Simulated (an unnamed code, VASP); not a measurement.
KI: VASP beside the unnamed code

```
K I
1.0
    -2.82494    2.82494    4.00005
     2.82494   -2.82494    4.00005
     2.82494    2.82494   -4.00005
K I
1 1
Direct
  0.25000 0.75000 0.50000
  0.00000 0.00000 0.00000
```

Alike in both runs: task relaxation of cell and atoms; functional PBE; k mesh 6 × 6 × 6; occupations gaussian, width 0.02 eV; no spin polarisation.

|  | VASP | unnamed code |
| --- | --- | --- |
| version | VASP 6.6.1 | unnamed code |
| potentials or method | VASP PAW PBE potentials, release 64 (K_sv, I), cutoff 600 eV | scalar-relativistic, plane waves, PAW |
| valence electrons in the cell | 16 | 26 |

```csv
,VASP,unnamed code,unnamed code less VASP
"gap on the k mesh at the Fermi level, each at its own relaxed structure (eV)",3.89,3.89,+0.002
relaxed volume (Å³/atom),63.84,63.84,0.000
relaxed cell length with the largest relative difference (Å),5.653,5.653,0.0000
```

VASP's potentials hold 16 valence electrons a cell and the unnamed code's 26, so a difference there can come from the potentials and not from the codes.

Neither program's run includes spin-orbit coupling. Noted on VASP's run: the relaxation stopped at its first step, so nothing moved.

Cost of the runs:

|  | VASP | unnamed code |
| --- | --- | --- |
| wall time | not given | 8.7 s |
| run on | 1 core | 1 thread |
| processor | virtual AMD Turin | not recorded |
| launch command | `mpirun -np 1 vasp_std > vasp.out` | `dft run input.yaml --threads 1 --pin off --max-ram 1331MiB --backend cpu --events-out ev --progress --plain --runs-dir out` |

Each time is that of a single run on a host shared with other jobs, which can slow it. The unnamed code's time covers its whole relaxation, of 2 steps. The unnamed code was a development build. These times show the scale of the cost.
